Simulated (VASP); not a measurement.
# Pb (C2/m) in VASP: single point with PBE+D3(BJ)

Aim: the single point of Pb with PBE+D3(BJ).

Everything below comes from runs of VASP 6.6.1. Logs are shortened: lines on timing, memory, paths and dates and some standing lists are left out, and cuts for length are marked.

**1. The cell of the first run**

The structure is monoclinic, space group C2/m (No. 12). The conventional cell has a = 6.077 Å, b = 3.501 Å, c = 6.452 Å, α = 90.00°, β = 109.14°, γ = 90.00°. Pb (site symmetry m) has 10 Pb at 3.32 to 3.51 Å within 4.4 Å.

**2. Single point, PBE+D3(BJ)**

INCAR reads:

```
  PREC = Accurate
  ENCUT = 520
  EDIFF = 1E-6
  ISMEAR = 0
  SIGMA = 0.1
  LREAL = F
  LASPH = T
  NELM = 80
  ALGO = Fast
  ISIF = 2
  LWAVE = F
  LCHARG = F
  GGA = PE
  IVDW = 12
  NBANDS = 21
```

KPOINTS reads:

```
Automatic mesh
0
Gamma
  14 14 8
```

POSCAR reads:

```
Pb
1.0
    3.0386068135     -1.7503199600      0.0000000000
    3.0386068135      1.7503199600      0.0000000000
   -2.1154626375      0.0000000000      6.0952248674
Pb
2
Direct
    0.0854398292      0.0854398292      0.2725732668
    0.9145601708      0.9145601708      0.7274267332
```

Potentials or basis: VASP PAW PBE potentials, release 64 (Pb_d).

On the command line:

```bash
$ cat potpaw_PBE.64/Pb_d/POTCAR > POTCAR
$ mpirun -np 1 vasp_std > vasp.out
```

OUTCAR:

```text
PREC = Accurate
   ENCUT = 520
   EDIFF = 1E-6
   ISMEAR = 0
   LREAL = F
   LASPH = T
   NELM = 80
   ISIF = 2
   GGA = PE
   IVDW = 12
 IVDW          = 12

 ion  position               nearest neighbor table
   1  0.085  0.085  0.273-   2 3.32   2 3.42   2 3.44   2 3.44
   2  0.915  0.915  0.727-   1 3.32   1 3.42   1 3.44   1 3.44

  LATTYP: Found a base centered monoclinic cell.
 ALAT       =     6.0772136270
 B/A-ratio  =     0.5760271293
 C/A-ratio  =     1.0616534713
 COS(beta)  =    -0.3278823751

  Lattice vectors:

 A1 = (   3.0386068135,  -1.7503199600,   0.0000000000)
 A2 = (   3.0386068135,   1.7503199600,   0.0000000000)
 A3 = (  -2.1154626375,   0.0000000000,   6.0952248674)

Analysis of symmetry for initial positions (statically):
=====================================================================
 Subroutine PRICEL returns:
 Original cell was already a primitive cell.

 Routine SETGRP: Setting up the symmetry group for a
 base centered monoclinic supercell.

 Subroutine GETGRP returns: Found  4 space group operations
 (whereof  4 operations were pure point group operations)
 out of a pool of  4 trial point group operations.

The static configuration has the point symmetry C_2h.

Analysis of symmetry for dynamics (positions and initial velocities):
=====================================================================
 Subroutine PRICEL returns:
 Original cell was already a primitive cell.

 Routine SETGRP: Setting up the symmetry group for a
 base centered monoclinic supercell.

 Subroutine GETGRP returns: Found  4 space group operations
 (whereof  4 operations were pure point group operations)
 out of a pool of  4 trial point group operations.

The dynamic configuration has the point symmetry C_2h.

 Subroutine INISYM returns: Found  4 space group operations
 (whereof  4 operations are pure point group operations),
 and found     1 'primitive' translations

----------------------------------------------------------------------------------------

                                     Primitive cell

  volume of cell :      64.8353

  direct lattice vectors                    reciprocal lattice vectors
     3.038606813 -1.750319960  0.000000000     0.164549095 -0.285662057  0.057109864
     3.038606813  1.750319960  0.000000000     0.164549095  0.285662057  0.057109864
    -2.115462637  0.000000000  6.095224867     0.000000000  0.000000000  0.164062856

  length of vectors
     3.506672401  3.506672401  6.451894943     0.334575480  0.334575480  0.164062856

  position of ions in fractional coordinates (direct lattice)
     0.085439829  0.085439829  0.272573267
     0.914560171  0.914560171  0.727426733

  ion indices of the primitive-cell ions
   primitive index   ion index
                 1           1
                 2           2

----------------------------------------------------------------------------------------

 KPOINTS: Automatic mesh

Automatic generation of k-mesh.
 Grid dimensions read from file:
 generate k-points for:   14   14    8

 Generating k-lattice:

  Cartesian coordinates                     Fractional coordinates (reciprocal lattice)
     0.011753507 -0.020404433  0.004079276     0.071428571  0.000000000  0.000000000
     0.011753507  0.020404433  0.004079276     0.000000000  0.071428571  0.000000000
     0.000000000  0.000000000  0.020507857     0.000000000  0.000000000  0.125000000

  Length of vectors
     0.023898249  0.023898249  0.020507857

  Shift w.r.t. Gamma in fractional coordinates (k-lattice)
     0.000000000  0.000000000  0.000000000

 Subroutine IBZKPT returns following result:
 ===========================================

 Found    429 irreducible k-points:

 Following reciprocal coordinates:
            Coordinates               Weight
  0.000000  0.000000  0.000000      1.000000
  0.071429  0.000000  0.000000      4.000000
  0.142857  0.000000  0.000000      4.000000
  0.214286  0.000000 -0.000000      4.000000
  0.285714  0.000000  0.000000      4.000000
  0.357143  0.000000  0.000000      4.000000
[... 16 lines left out ...]
  0.214286  0.142857 -0.000000      4.000000
  0.285714  0.142857  0.000000      4.000000
 [... further k-points ...]
   k-points           NKPTS =    429   k-points in BZ     NKDIM =    429   number of bands    NBANDS=     21
   number of dos      NEDOS =    301   number of ions     NIONS =      2
   total plane-waves  NPLWV =  37632
   dimension x,y,z NGX =    28 NGY =   28 NGZ =   48
   dimension x,y,z NGXF=    56 NGYF=   56 NGZF=   96
   ions per type =               2
   NGX,Y,Z   is equivalent  to a cutoff of  13.27, 13.27, 12.37 a.u.
   NGXF,Y,Z  is equivalent  to a cutoff of  26.55, 26.55, 24.74 a.u.
 SYSTEM =  unknown system
   PREC   = accura    normal or accurate (medium, high low for compatibility)
   ISTART =      0    job   : 0-new  1-cont  2-samecut
   ICHARG =      2    charge: 1-file 2-atom 10-const
   ISPIN  =      1    spin polarized calculation?
   LNONCOLLINEAR =      F non collinear calculations
   LSORBIT =      F    spin-orbit coupling
   LASPH  =      T    aspherical Exc in radial PAW
   ENCUT  =  520.0 eV  38.22 Ry    6.18 a.u.   6.52  6.52 12.00*2*pi/ulx,y,z
   NELM   =     80;   NELMIN=  2; NELMDL= -5     # of ELM steps
   EDIFF  = 0.1E-05   stopping-criterion for ELM
   LREAL  =      F    real-space projection
   EDIFFG = 0.1E-04   stopping-criterion for IOM
   NSW    =      0    number of steps for IOM
   IBRION =     -1    ionic relax: 0-MD 1-quasi-New 2-CG
   NFREE  =      0    steps in history (QN), initial steepest desc. (CG)
   ISIF   =      2    stress and relaxation
   ISYM   =      2    0-nonsym 1-usesym 2-fastsym
   POTIM  = 0.5000    time-step for ionic-motion
   TEBEG  =    0.0;   TEEND  =   0.0 temperature during run
   PSTRESS=    0.0 pullay stress
   NELECT =      28.0000    total number of electrons
   NUPDOWN=      -1.0000    fix difference up-down
   EMIN   =  10.00;   EMAX   =-10.00  energy-range for DOS
   EFERMI =   0.00;   METHOD = LEGACY
   ISMEAR =     0;   SIGMA  =   0.10  broadening in eV -4-tet -1-fermi 0-gaus
   EFERMI_NEDOS =   21; number of points for ismear=-14 and -15
   IALGO  =     68    algorithm
   IMIX   =      4    mixing-type and parameters
     AMIX     =   0.40;   BMIX     =  1.00
     AMIX_MAG =   1.60;   BMIX_MAG =  1.00
  volume/ion in A,a.u.               =      32.42       218.77
  Fermi-wavevector in a.u.,A,eV,Ry     =   1.237438  2.338420 20.833975  1.531254
  Thomas-Fermi vector in A             =   2.372006
   LORBIT       =      0    0 simple, 1 ext, 2 COOP (PROOUT), +10 PAW based schemes
   GGA     = PE    functional components
   LHFCALC =     F    Hartree Fock is set to
   AEXX    =    0.0000 exact exchange contribution
   IVDW    =    12    specifies the selected vdW correction
   LEPSILON=     F    determine dielectric tensor
   LRPA    =     F    only Hartree local field effects (RPA)
 non-spin polarized calculation
 RMM-DIIS sequential band-by-band and
 Gauss-broadening in eV      SIGMA  =   0.10
  energy-cutoff  :      520.00
  volume of cell :       64.84
 maximum number of plane-waves:      1781
 NGX is ok and might be reduce to    28

 number of electron      28.0000004 magnetization

 Free energy of the ion-electron system (eV)
  ---------------------------------------------------
  ext. energy  EPLUGINS =         0.00000000
  ---------------------------------------------------
  free energy    TOTEN  =        -6.99694677 eV

  energy without entropy =       -6.99159167  energy(sigma->0) =       -6.99426922

 E-fermi :   6.5578     XC(G=0):  -9.8239

 val. band max:        6.5470317084   @ k =  -0.0714   0.5000   0.1250
 cond. band min:       6.5600676886   @ k =   0.4286   0.0000  -0.0000
 fundamental gap:      0.0130359802
 Fermi energy:         6.5577555520

 k-point     1 :       0.0000    0.0000    0.0000
  band No.  band energies     occupation
      1     -10.6181      2.00000
      2     -10.5025      2.00000
      3     -10.5015      2.00000
      4     -10.5015      2.00000
      5     -10.4998      2.00000
      6     -10.4755      2.00000
[... 13 lines left out ...]
     20      15.7925      0.00000
     21      16.5337      0.00000

 k-point     2 :       0.0714    0.0000    0.0000
  band No.  band energies     occupation
      1     -10.6132      2.00000
      2     -10.5087      2.00000
      3     -10.5032      2.00000
      4     -10.4917      2.00000
      5     -10.4895      2.00000
      6     -10.4620      2.00000
[... 13 lines left out ...]
     20      16.1306      0.00000
     21      16.3647      0.00000

 k-point     3 :       0.1429    0.0000    0.0000
  band No.  band energies     occupation
      1     -10.6007      2.00000
      2     -10.5242      2.00000
      3     -10.5114      2.00000
      4     -10.4629      2.00000
      5     -10.4583      2.00000
      6     -10.4379      2.00000
[... 13 lines left out ...]
     20      15.5384      0.00000
     21      16.9177      0.00000

 k-point     4 :       0.2143    0.0000   -0.0000
  band No.  band energies     occupation
      1     -10.5879      2.00000
      2     -10.5427      2.00000
      3     -10.5231      2.00000
      4     -10.4547      2.00000
      5     -10.4310      2.00000
      6     -10.4141      2.00000
[... 13 lines left out ...]
     20      14.8371      0.00000
     21      16.1125      0.00000

 k-point     5 :       0.2857    0.0000    0.0000
  band No.  band energies     occupation
      1     -10.5893      2.00000
      2     -10.5568      2.00000
      3     -10.5325      2.00000
      4     -10.4924      2.00000
      5     -10.4214      2.00000
      6     -10.3673      2.00000
[... 13 lines left out ...]
     20      14.3069      0.00000
     21      15.0985      0.00000

 k-point     6 :       0.3571    0.0000    0.0000
  band No.  band energies     occupation
      1     -10.6045      2.00000
      2     -10.5686      2.00000
      3     -10.5439      2.00000
      4     -10.5165      2.00000
      5     -10.4252      2.00000
      6     -10.3394      2.00000
[... 13 lines left out ...]
     20      14.0475      0.00000
     21      14.7428      0.00000

 k-point     7 :       0.4286    0.0000   -0.0000
  band No.  band energies     occupation
      1     -10.6181      2.00000
      2     -10.5790      2.00000
      3     -10.5627      2.00000
      4     -10.5195      2.00000
      5     -10.4298      2.00000
      6     -10.3350      2.00000
[... 13 lines left out ...]
     20      13.8790      0.00000
     21      14.7186      0.00000
[... 291 lines left out ...]
      1     -10.5920      2.00000
      2     -10.5274      2.00000
      3     -10.5138      2.00000
      4     -10.4498      2.00000
      5     -10.4420      2.00000
      6     -10.4254      2.00000
[... 13 lines left out ...]
     20      15.8267      0.00000
     21      16.8618      0.00000

 k-point    21 :      -0.0714    0.0714    0.0000
  band No.  band energies     occupation
      1     -10.6043      2.00000
      2     -10.5163      2.00000
      3     -10.5054      2.00000
      4     -10.4752      2.00000
      5     -10.4722      2.00000
      6     -10.4404      2.00000
[... 13 lines left out ...]
     20      15.7821      0.00000
     21      16.5584      0.00000

 k-point    22 :       0.1429    0.1429    0.0000
  band No.  band energies     occupation
      1     -10.6118      2.00000
      2     -10.5143      2.00000
      3     -10.5057      2.00000
      4     -10.4675      2.00000
      5     -10.4552      2.00000
      6     -10.4390      2.00000
[... 13 lines left out ...]
     20      16.0776      0.00000
     21      17.2466      0.00000

 k-point    23 :       0.2143    0.1429   -0.0000
  band No.  band energies     occupation
      1     -10.6073      2.00000
      2     -10.5147      2.00000
      3     -10.5098      2.00000
      4     -10.4516      2.00000
      5     -10.4490      2.00000
      6     -10.4214      2.00000
[... 13 lines left out ...]
     20      16.2182      0.00000
     21      17.0559      0.00000

 k-point    24 :       0.2857    0.1429    0.0000
  band No.  band energies     occupation
      1     -10.5921      2.00000
      2     -10.5250      2.00000
      3     -10.5162      2.00000
      4     -10.4601      2.00000
      5     -10.4310      2.00000
      6     -10.4174      2.00000
[... 13 lines left out ...]
     20      16.1371      0.00000
     21      16.4756      0.00000

 [... further k-points ...]

------------------------ aborting loop because EDIFF is reached ----------------------------------------

 Edisp (eV)   -0.76833

 E8    (eV) :    -0.3906

  FORCE on cell =-STRESS in cart. coord.  units (eV):
  Direction    XX          YY          ZZ          XY          YZ          ZX
  --------------------------------------------------------------------------------------
  -------------------------------------------------------------------------------------
  Total      -0.58473    -0.60524    -0.20321     0.00000     0.00000    -0.06442
  in kB     -14.44944   -14.95635    -5.02164     0.00000     0.00000    -1.59199
  external pressure =      -11.48 kB  Pullay stress =        0.00 kB

 VOLUME and BASIS-vectors are now :
 -----------------------------------------------------------------------------
  energy-cutoff  :      520.00
  volume of cell :       64.84
      direct lattice vectors                 reciprocal lattice vectors
     3.038606813 -1.750319960  0.000000000     0.164549095 -0.285662057  0.057109864
     3.038606813  1.750319960  0.000000000     0.164549095  0.285662057  0.057109864
    -2.115462637  0.000000000  6.095224867     0.000000000  0.000000000  0.164062856

 POSITION                                       TOTAL-FORCE (eV/Angst)
 -----------------------------------------------------------------------------------
     -0.05738      0.00000      1.66140         0.000310      0.000000     -0.000796
      4.01913      0.00000      4.43383        -0.000310      0.000000      0.000796
 -----------------------------------------------------------------------------------
    total drift:                                0.000000      0.000000     -0.000000

  FREE ENERGIE OF THE ION-ELECTRON SYSTEM (eV)
  ---------------------------------------------------
  free  energy   TOTEN  =        -7.7652748372 eV

  energy  without entropy=       -7.7599197355  energy(sigma->0) =       -7.76259729
```

Wall time 7.7 min (1 thread of Intel Xeon Platinum 8488C (Sapphire Rapids), shared host); peak memory 0.55 GiB.

Results:

```yaml
Free_energy: -7.7653 eV
Pressure: -1.1 GPa
Band_gap_on_the_k_mesh: zero (bands 14 and 15 overlap by 7.98 eV)
Dispersion_energy_per_atom: -0.384 eV
```

Caveat: spin-orbit coupling is left out, which moves the levels of the heavy elements.
